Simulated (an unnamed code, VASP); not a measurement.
# Two plane-wave programs on SnS2

INCAR

```
SYSTEM = SnS2
ALGO = Normal
EDIFF = 1E-7
EDIFFG = -0.02
ENCUT = 450
GGA = PE
GGA_COMPAT = .False.
IBRION = 2
ISIF = 2
ISMEAR = -1
LASPH = .True.
LCHARG = .False.
LREAL = .False.
LWAVE = .False.
NELM = 120
NELMIN = 4
NSW = 80
PREC = Accurate
SIGMA = 0.02
```

KPOINTS

```
k-points
0
Gamma
  14 14 8
  0 0 0
```

Contents of POSCAR:

```
SnS2
1.0
    3.5808046401      0.0000000000      0.0000000000
   -1.7904023200      3.1010677843      0.0000000000
    0.0000000000      0.0000000000      5.4233546006
Sn S
1 2
Direct
    0.0000000000      0.0000000000      0.0000000000
    0.6666666667      0.3333333333      0.7286993890
    0.3333333333      0.6666666667      0.2713006110
```

Input for the unnamed code:

```yaml
crystal:
  lattice:
    - [3.5808046401, 0.0, 0.0]
    - [-1.79040232, 3.1010677843, 0.0]
    - [0.0, 0.0, 5.4233546006]
  atoms:
    - { symbol: Sn, position: [0.0, 0.0, 0.0] }
    - { symbol: S, position: [0.6666666667, 0.3333333333, 0.728699389] }
    - { symbol: S, position: [0.3333333333, 0.6666666667, 0.271300611] }
kpoints:
  mp_grid: { grid: [14, 14, 8] }
scf:
  occupations: { method: fermi_dirac, width: 0.02 }
hamiltonian:
  xc: pbe
  pseudopotentials: { kind: paw }
output:
  forces: true
  stress: true
  populations: true
  efg:
    quadrupole_moments_barn: { Sn: -0.132, S: -0.0694 }
    contact_densities: true
  write_density: true
  write_potential: true
  elf: true
  volumetric_format: npy
relax:
  f_tol: 0.02
  max_steps: 60
```

Change from the starting cell: volume scaled by 0.98, ions relaxed.

Alike in both runs: task relaxation of the atoms; functional PBE; k mesh 14 × 14 × 8; occupations fermi-dirac, width 0.02 eV; no spin polarisation.

|  | VASP | unnamed code |
| --- | --- | --- |
| version | VASP 6.6.1 | unnamed code |
| potentials or method | VASP PAW PBE potentials, release 64 (Sn_d, S) | plane-wave PAW, scalar-relativistic |
| plane-wave cutoff (eV) | 450 | 420 |
| valence electrons in the cell | 26 | 26 |

The unnamed code gave:

* gap on the k mesh at the Fermi level, each at its own relaxed structure (eV): 0.94

Task: Which values does VASP return?

Result: gap on the k mesh at the Fermi level, each at its own relaxed structure (eV): 0.96.

The unnamed code's warnings: stress scf threshold loose.

How long it took:

- unnamed code: 16 s of wall time on 1 thread of an Intel Xeon 6975P-C (Granite Rapids), started by `dft run input.yaml --threads 1 --pin off --max-ram 3072MiB --backend cpu --events-out ev --progress --plain --runs-dir out`.

Each time is that of a single run on a shared host, so it is rough. The unnamed code's time covers its whole relaxation, of 3 steps. The unnamed code was a development build. These times show the scale of the cost.
